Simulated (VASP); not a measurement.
# GaSb in VASP: further runs

GaSb is run at these levels: PBE+D3(BJ); tasks: single point.

Everything below comes from runs of VASP 6.6.1. Logs are shortened: lines on timing, memory, paths and dates and some standing lists are left out, and cuts for length are marked.

## (1) The cell of the first run

The cell holds a slab with vacuum, 2 atoms: a = 4.429 Å, b = 4.429 Å, c = 28.000 Å, α = 90.00°, β = 90.00°, γ = 120.00°.

## (2) Single point, PBE+D3(BJ)

Contents of INCAR:

```
PREC = Accurate
ENCUT = 400
EDIFF = 1E-6
ISMEAR = 0
SIGMA = 0.01
LREAL = F
LASPH = T
NELM = 120
ALGO = Normal
ISIF = 2
LWAVE = F
LCHARG = F
LDIPOL = T
IDIPOL = 3
DIPOL = 0.5 0.5 0.500
GGA = PE
IVDW = 12
NBANDS = 16
GGA_COMPAT = F
NELMDL = -8
```

Contents of KPOINTS:

```
Automatic mesh
0
Gamma
  9 9 1
```

Contents of POSCAR:

```
GaSb
1.0
    4.4293168774      0.0000000000      0.0000000000
   -2.2146584387      3.8359009372      0.0000000000
    0.0000000000      0.0000000000     28.0000000000
Ga Sb
1 1
Direct
    0.3333333333      0.6666666667      0.5093214286
    0.6666666667      0.3333333333      0.4906785714
```

Potentials or basis: VASP PAW PBE potentials, release 64 (Ga_d, Sb).

Started as:

```sh
$ cat potpaw_PBE.64/Ga_d/POTCAR potpaw_PBE.64/Sb/POTCAR > POTCAR
$ mpirun -np 1 vasp_std > vasp.out
```

OUTCAR:

```text
PREC = Accurate
   ENCUT = 400
   EDIFF = 1E-6
   ISMEAR = 0
   LREAL = F
   LASPH = T
   NELM = 120
   ISIF = 2
   GGA = PE
   IVDW = 12
   NELMDL = -8
 IVDW          = 12

 ion  position               nearest neighbor table
   1  0.333  0.667  0.509-   2 2.61   2 2.61   2 2.61
   2  0.667  0.333  0.491-   1 2.61   1 2.61   1 2.61

  LATTYP: Found a hexagonal cell.
 ALAT       =     4.4293168774
 C/A-ratio  =     6.3215165623

  Lattice vectors:

 A1 = (   4.4293168774,   0.0000000000,   0.0000000000)
 A2 = (  -2.2146584387,   3.8359009372,   0.0000000000)
 A3 = (   0.0000000000,   0.0000000000,  28.0000000000)

Analysis of symmetry for initial positions (statically):
=====================================================================
 Subroutine PRICEL returns:
 Original cell was already a primitive cell.

 Routine SETGRP: Setting up the symmetry group for a
 hexagonal supercell.

 Subroutine GETGRP returns: Found  6 space group operations
 (whereof  6 operations were pure point group operations)
 out of a pool of 24 trial point group operations.

The static configuration has the point symmetry C_3v.

Analysis of symmetry for dynamics (positions and initial velocities):
=====================================================================
 Subroutine PRICEL returns:
 Original cell was already a primitive cell.

 Routine SETGRP: Setting up the symmetry group for a
 hexagonal supercell.

 Subroutine GETGRP returns: Found  6 space group operations
 (whereof  6 operations were pure point group operations)
 out of a pool of 24 trial point group operations.

The dynamic configuration has the point symmetry C_3v.

 Subroutine INISYM returns: Found  6 space group operations
 (whereof  6 operations are pure point group operations),
 and found     1 'primitive' translations

----------------------------------------------------------------------------------------

                                     Primitive cell

  volume of cell :     475.7318

  direct lattice vectors                    reciprocal lattice vectors
     4.429316877  0.000000000  0.000000000     0.225768449  0.130347475  0.000000000
    -2.214658439  3.835900937  0.000000000     0.000000000  0.260694949  0.000000000
     0.000000000  0.000000000 28.000000000     0.000000000  0.000000000  0.035714286

  length of vectors
     4.429316877  4.429316877 28.000000000     0.260694949  0.260694949  0.035714286

  position of ions in fractional coordinates (direct lattice)
     0.333333333  0.666666667  0.509321429
     0.666666667  0.333333333  0.490678571

  ion indices of the primitive-cell ions
   primitive index   ion index
                 1           1
                 2           2

----------------------------------------------------------------------------------------

 KPOINTS: Automatic mesh

Automatic generation of k-mesh.
 Grid dimensions read from file:
 generate k-points for:    9    9    1

 Generating k-lattice:

  Cartesian coordinates                     Fractional coordinates (reciprocal lattice)
     0.025085383  0.014483053  0.000000000     0.111111111  0.000000000  0.000000000
     0.000000000  0.028966105  0.000000000     0.000000000  0.111111111  0.000000000
     0.000000000  0.000000000  0.035714286     0.000000000  0.000000000  1.000000000

  Length of vectors
     0.028966105  0.028966105  0.035714286

  Shift w.r.t. Gamma in fractional coordinates (k-lattice)
     0.000000000  0.000000000  0.000000000

 Subroutine IBZKPT returns following result:
 ===========================================

 Found     12 irreducible k-points:

 Following reciprocal coordinates:
            Coordinates               Weight
  0.000000  0.000000  0.000000      1.000000
  0.111111  0.000000  0.000000      6.000000
  0.222222  0.000000  0.000000      6.000000
  0.333333 -0.000000  0.000000      6.000000
  0.444444  0.000000  0.000000      6.000000
  0.111111  0.111111  0.000000      6.000000
  0.222222  0.111111  0.000000     12.000000
  0.333333  0.111111  0.000000     12.000000
  0.444444  0.111111  0.000000      6.000000
  0.222222  0.222222  0.000000      6.000000
  0.333333  0.222222  0.000000     12.000000
  0.333333  0.333333  0.000000      2.000000
   k-points           NKPTS =     12   k-points in BZ     NKDIM =     12   number of bands    NBANDS=     16
   number of dos      NEDOS =    301   number of ions     NIONS =      2
   total plane-waves  NPLWV = 172800
   dimension x,y,z NGX =    30 NGY =   30 NGZ =  192
   dimension x,y,z NGXF=    60 NGYF=   60 NGZF=  384
   ions per type =               1   1
   NGX,Y,Z   is equivalent  to a cutoff of  11.26, 11.26, 11.40 a.u.
   NGXF,Y,Z  is equivalent  to a cutoff of  22.52, 22.52, 22.80 a.u.
 SYSTEM =  unknown system
   PREC   = accura    normal or accurate (medium, high low for compatibility)
   ISTART =      0    job   : 0-new  1-cont  2-samecut
   ICHARG =      2    charge: 1-file 2-atom 10-const
   ISPIN  =      1    spin polarized calculation?
   LNONCOLLINEAR =      F non collinear calculations
   LSORBIT =      F    spin-orbit coupling
   LASPH  =      T    aspherical Exc in radial PAW
   ENCUT  =  400.0 eV  29.40 Ry    5.42 a.u.   7.22  7.22 45.66*2*pi/ulx,y,z
   NELM   =    120;   NELMIN=  2; NELMDL= -8     # of ELM steps
   EDIFF  = 0.1E-05   stopping-criterion for ELM
   LREAL  =      F    real-space projection
   EDIFFG = 0.1E-04   stopping-criterion for IOM
   NSW    =      0    number of steps for IOM
   IBRION =     -1    ionic relax: 0-MD 1-quasi-New 2-CG
   NFREE  =      0    steps in history (QN), initial steepest desc. (CG)
   ISIF   =      2    stress and relaxation
   ISYM   =      2    0-nonsym 1-usesym 2-fastsym
   POTIM  = 0.5000    time-step for ionic-motion
   TEBEG  =    0.0;   TEEND  =   0.0 temperature during run
   PSTRESS=    0.0 pullay stress
   NELECT =      18.0000    total number of electrons
   NUPDOWN=      -1.0000    fix difference up-down
   EMIN   =  10.00;   EMAX   =-10.00  energy-range for DOS
   EFERMI =   0.00;   METHOD = LEGACY
   ISMEAR =     0;   SIGMA  =   0.01  broadening in eV -4-tet -1-fermi 0-gaus
   EFERMI_NEDOS =   21; number of points for ismear=-14 and -15
   IALGO  =     38    algorithm
   IMIX   =      4    mixing-type and parameters
     AMIX     =   0.40;   BMIX     =  1.00
     AMIX_MAG =   1.60;   BMIX_MAG =  1.00
  volume/ion in A,a.u.               =     237.87      1605.20
  Fermi-wavevector in a.u.,A,eV,Ry     =   0.549598  1.038589  4.109744  0.302058
  Thomas-Fermi vector in A             =   1.580798
   LORBIT       =      0    0 simple, 1 ext, 2 COOP (PROOUT), +10 PAW based schemes
   GGA     = PE    functional components
   LHFCALC =     F    Hartree Fock is set to
   AEXX    =    0.0000 exact exchange contribution
   IVDW    =    12    specifies the selected vdW correction
   LEPSILON=     F    determine dielectric tensor
   LRPA    =     F    only Hartree local field effects (RPA)
 non-spin polarized calculation
 Gauss-broadening in eV      SIGMA  =   0.01
  energy-cutoff  :      400.00
  volume of cell :      475.73
 maximum number of plane-waves:      8673
 NGX is ok and might be reduce to    30
   NGX = 15   NGY = 15   NGZ = 91

 dipolmoment           0.000000      0.000000      0.000000 electrons x Angstroem

 number of electron      18.0000001 magnetization

 dipolmoment           0.000000      0.000000     -0.037793 electrons x Angstroem

 Free energy of the ion-electron system (eV)
  ---------------------------------------------------
  ext. energy  EPLUGINS =         0.00000000
  ---------------------------------------------------
  free energy    TOTEN  =        -6.56340528 eV

  energy without entropy =       -6.56340528  energy(sigma->0) =       -6.56340528

 E-fermi :  -3.7476     XC(G=0):  -1.5731

 val. band max:       -3.8047030437   @ k =   0.3333   0.3333   0.0000
 cond. band min:      -3.6489905298   @ k =   0.0000   0.0000   0.0000
 fundamental gap:      0.1557125139
 Fermi energy:        -3.7475914163

 k-point     1 :       0.0000    0.0000    0.0000
  band No.  band energies     occupation
      1     -18.6223      2.00000
      2     -18.5636      2.00000
      3     -18.5636      2.00000
      4     -18.5226      2.00000
      5     -18.5226      2.00000
      6     -13.8287      2.00000
[... 8 lines left out ...]
     15       1.0955      0.00000
     16       1.4658      0.00000

 k-point     2 :       0.1111    0.0000    0.0000
  band No.  band energies     occupation
      1     -18.6201      2.00000
      2     -18.5650      2.00000
      3     -18.5634      2.00000
      4     -18.5235      2.00000
      5     -18.5208      2.00000
      6     -13.7245      2.00000
[... 8 lines left out ...]
     15       1.1918      0.00000
     16       1.4505      0.00000

 k-point     3 :       0.2222    0.0000    0.0000
  band No.  band energies     occupation
      1     -18.6145      2.00000
      2     -18.5687      2.00000
      3     -18.5629      2.00000
      4     -18.5258      2.00000
      5     -18.5162      2.00000
      6     -13.4223      2.00000
[... 8 lines left out ...]
     15       1.5588      0.00000
     16       1.6579      0.00000

 k-point     4 :       0.3333   -0.0000    0.0000
  band No.  band energies     occupation
      1     -18.6080      2.00000
      2     -18.5731      2.00000
      3     -18.5626      2.00000
      4     -18.5286      2.00000
      5     -18.5107      2.00000
      6     -12.9705      2.00000
[... 8 lines left out ...]
     15       2.6439      0.00000
     16       2.7513      0.00000

 k-point     5 :       0.4444    0.0000    0.0000
  band No.  band energies     occupation
      1     -18.6034      2.00000
      2     -18.5764      2.00000
      3     -18.5625      2.00000
      4     -18.5304      2.00000
      5     -18.5070      2.00000
      6     -12.5421      2.00000
[... 8 lines left out ...]
     15       3.1494      0.00000
     16       3.2336      0.00000

 k-point     6 :       0.1111    0.1111    0.0000
  band No.  band energies     occupation
      1     -18.6162      2.00000
      2     -18.5675      2.00000
      3     -18.5631      2.00000
      4     -18.5251      2.00000
      5     -18.5176      2.00000
      6     -13.5209      2.00000
[... 8 lines left out ...]
     15       1.5063      0.00000
     16       1.5438      0.00000

 k-point     7 :       0.2222    0.1111    0.0000
  band No.  band energies     occupation
      1     -18.6099      2.00000
      2     -18.5716      2.00000
      3     -18.5629      2.00000
      4     -18.5276      2.00000
      5     -18.5126      2.00000
      6     -13.1387      2.00000
[... 8 lines left out ...]
     15       2.0069      0.00000
     16       2.4306      0.00000

 k-point     8 :       0.3333    0.1111    0.0000
  band No.  band energies     occupation
      1     -18.6037      2.00000
      2     -18.5758      2.00000
      3     -18.5629      2.00000
      4     -18.5299      2.00000
      5     -18.5082      2.00000
      6     -12.6700      2.00000
[... 8 lines left out ...]
     15       2.6933      0.00000
     16       2.8342      0.00000

 k-point     9 :       0.4444    0.1111    0.0000
  band No.  band energies     occupation
      1     -18.6010      2.00000
      2     -18.5777      2.00000
      3     -18.5629      2.00000
      4     -18.5308      2.00000
      5     -18.5064      2.00000
      6     -12.4095      2.00000
[... 8 lines left out ...]
     15       3.4690      0.00000
     16       3.5926      0.00000

 k-point    10 :       0.2222    0.2222    0.0000
  band No.  band energies     occupation
      1     -18.6035      2.00000
      2     -18.5755      2.00000
      3     -18.5632      2.00000
      4     -18.5296      2.00000
      5     -18.5087      2.00000
      6     -12.7216      2.00000
[... 8 lines left out ...]
     15       2.4893      0.00000
     16       2.6793      0.00000

 k-point    11 :       0.3333    0.2222    0.0000
  band No.  band energies     occupation
      1     -18.5981      2.00000
      2     -18.5793      2.00000
      3     -18.5635      2.00000
      4     -18.5311      2.00000
      5     -18.5063      2.00000
      6     -12.3370      2.00000
[... 8 lines left out ...]
     15       3.2846      0.00000
     16       3.3434      0.00000

 k-point    12 :       0.3333    0.3333    0.0000
  band No.  band energies     occupation
      1     -18.5947      2.00000
      2     -18.5817      2.00000
      3     -18.5638      2.00000
      4     -18.5316      2.00000
      5     -18.5056      2.00000
      6     -12.1750      2.00000
[... 8 lines left out ...]
     15       2.9071      0.00000
     16       3.1741      0.00000

------------------------ aborting loop because EDIFF is reached ----------------------------------------

 vacuum level on the upper side and lower side of the slab       (xc-potential included)        -0.203         0.191

 Edisp (eV)   -0.27120

 E8    (eV) :    -0.1354

  FORCE on cell =-STRESS in cart. coord.  units (eV):
  Direction    XX          YY          ZZ          XY          YZ          ZX
  --------------------------------------------------------------------------------------
  -------------------------------------------------------------------------------------
  Total      -0.64371    -0.64371     0.10218     0.00000     0.00000     0.00000
  in kB      -2.16790    -2.16790     0.34411     0.00000     0.00000     0.00000
  external pressure =       -1.33 kB  Pullay stress =        0.00 kB

 VOLUME and BASIS-vectors are now :
 -----------------------------------------------------------------------------
  energy-cutoff  :      400.00
  volume of cell :      475.73
      direct lattice vectors                 reciprocal lattice vectors
     4.429316877  0.000000000  0.000000000     0.225768449  0.130347475  0.000000000
    -2.214658439  3.835900937  0.000000000     0.000000000  0.260694949  0.000000000
     0.000000000  0.000000000 28.000000000     0.000000000  0.000000000  0.035714286

 POSITION                                       TOTAL-FORCE (eV/Angst)
 -----------------------------------------------------------------------------------
     -0.00000      2.55727     14.26100        -0.000000     -0.000000      0.303971
      2.21466      1.27863     13.73900         0.000000      0.000000     -0.303971
 -----------------------------------------------------------------------------------
    total drift:                                0.000001      0.000000      0.000943

  FREE ENERGIE OF THE ION-ELECTRON SYSTEM (eV)
  ---------------------------------------------------
  free  energy   TOTEN  =        -6.8346024106 eV

  energy  without entropy=       -6.8346024106  energy(sigma->0) =       -6.83460241

 vacuum level on the upper side and lower side of the slab         0.921         1.324
```

It took 4.6 min on 1 thread of Intel Xeon (Emerald Rapids), shared host; peak memory 0.41 GiB.

Results:

| Quantity | Value |
| --- | --- |
| Free energy | -6.8346 eV |
| Largest force | 0.304 eV/Å |
| Band gap on the k mesh | 0.16 eV (least direct gap 0.56 eV) |
| Dispersion energy per atom | -0.136 eV |

Forces in eV/Å, atoms in the order of the input:
```
Ga   0.000  0.000  0.304
Sb   0.000  0.000 -0.304
```

Caveat: semilocal functionals underestimate gaps, and a narrow one can read as zero; spin-orbit coupling is left out, which moves the levels of the heavy elements.

## (3) Single point, PBE+D3(BJ)

This run uses another cell than the first one.

INCAR is that of step 2.

KPOINTS is that of step 2.

Contents of POSCAR:

```
GaSb
1.0
    4.3491655765      0.0000000000      0.0000000000
   -2.1745827882      3.7664878745      0.0000000000
    0.0000000000      0.0000000000     28.0000000000
Ga Sb
1 1
Direct
    0.3333333333      0.6666666667      0.5125918785
    0.6666666667      0.3333333333      0.4874081215
```

Potentials or basis: VASP PAW PBE potentials, release 64 (Ga_d, Sb).

Started as:

```sh
$ cat potpaw_PBE.64/Ga_d/POTCAR potpaw_PBE.64/Sb/POTCAR > POTCAR
$ mpirun -np 1 vasp_std > vasp.out
```

Wall time 94 s (1 thread of Intel Xeon 8481C, shared host); peak memory 0.39 GiB.

The run converged. Its results:

| Quantity | Value |
| --- | --- |
| Free energy | -6.8761 eV |
| Largest force | 0.014 eV/Å |
| Band gap on the k mesh | 0.92 eV |
| Dispersion energy per atom | -0.141 eV |

Forces in eV/Å, atoms in the order of the input:
```
Ga   0.000  0.000  0.014
Sb   0.000  0.000 -0.014
```

Levels at points of the mesh, in eV from the valence-band top:
| k point | band 5 | band 6 | band 7 | band 8 | band 9 | band 10 | band 11 | band 12 | band 13 | band 14 |
| --- | --- | --- | --- | --- | --- | --- | --- | --- | --- | --- |
| (0.00, 0.00, 0.00) | -14.46 | -9.93 | -2.51 | 0.00 | 0.00 | 0.92 | 2.94 | 4.22 | 4.22 | 4.62 |

Caveat: spin-orbit coupling is left out, which moves the levels of the heavy elements.

## (4) Single point, PBE+D3(BJ)

This run uses another cell than the first one.

Contents of INCAR:

```
SYSTEM = GaSb
ALGO = Normal
DIPOL = 0.5 0.5 0.269
EDIFF = 1E-6
ENCUT = 400
GGA = PE
GGA_COMPAT = .FALSE.
IDIPOL = 3
ISIF = 2
ISMEAR = 0
IVDW = 12
LASPH = .TRUE.
LCHARG = .FALSE.
LDIPOL = .TRUE.
LREAL = .FALSE.
LWAVE = .FALSE.
NBANDS = 16
NELM = 120
NELMDL = -8
PREC = Accurate
SIGMA = 0.05
```

Contents of KPOINTS:

```
k-points
0
G
  6 6 1
  0 0 0
```

Contents of POSCAR:

```
GaSb
1.0
    4.3491655765      0.0000000000      0.0000000000
   -2.1745827882      3.7664878745      0.0000000000
    0.0000000000      0.0000000000     16.2051451955
Ga Sb
1 1
Direct
    0.3333333333      0.6666666667      0.2903488453
    0.6666666667      0.3333333333      0.2468351842
```

Started as:

```sh
$ cat potpaw_PBE.64/Ga_d/POTCAR potpaw_PBE.64/Sb/POTCAR > POTCAR
$ mpirun -np 1 vasp_std > vasp.out
```

It took 76 s on 1 thread of Intel Xeon 8481C, shared host; peak memory 0.26 GiB.

It converged, with:

| Item | Value |
| --- | --- |
| Free energy | -6.8619 eV |
| Largest force | 0.019 eV/Å |
| Band gap on the k mesh | 0.92 eV |
| Dispersion energy per atom | -0.142 eV |

Forces in eV/Å, atoms in the order of the input:
```
Ga   0.000  0.000  0.019
Sb   0.000  0.000 -0.019
```

Levels at points of the mesh, in eV from the valence-band top:
```tsv
k point	band 5	band 6	band 7	band 8	band 9	band 10	band 11	band 12	band 13	band 14
(0.00, 0.00, 0.00)	-14.46	-9.93	-2.52	0.00	0.00	0.92	2.93	4.21	4.21	4.79
(0.50, 0.00, 0.00)	-14.45	-8.48	-5.74	-1.34	-0.58	1.28	2.30	5.62	6.40	6.93
```

Caveat: spin-orbit coupling is left out, which moves the levels of the heavy elements.

## (5) The runs side by side

```tsv
cell	k mesh	smearing	gap on the mesh (eV)	largest force (eV/Å)
a = 4.429, b = 4.429, c = 28.000 Å, angles 90.0, 90.0, 120.0°, 2 atoms, atomic positions A	9 × 9 × 1	gaussian 0.01 eV	0.16	0.30
a = 4.349, b = 4.349, c = 28.000 Å, angles 90.0, 90.0, 120.0°, 2 atoms, atomic positions B	9 × 9 × 1	gaussian 0.01 eV	0.92	0.01
a = 4.349, b = 4.349, c = 16.205 Å, angles 90.0, 90.0, 120.0°, 2 atoms, atomic positions B	6 × 6 × 1	gaussian 0.05 eV	0.92	0.02
```

Alike in all rows: task single point; level PBE+D3(BJ); potentials or basis VASP PAW PBE potentials, release 64 (Ga_d, Sb); no spin polarisation; cutoff (eV) 400.

Caveats: spin-orbit coupling is left out, which moves the levels of the heavy elements; semilocal functionals underestimate gaps, and a narrow one can read as zero (at least some runs).

Absolute energies hang on the potentials; compare differences alone.
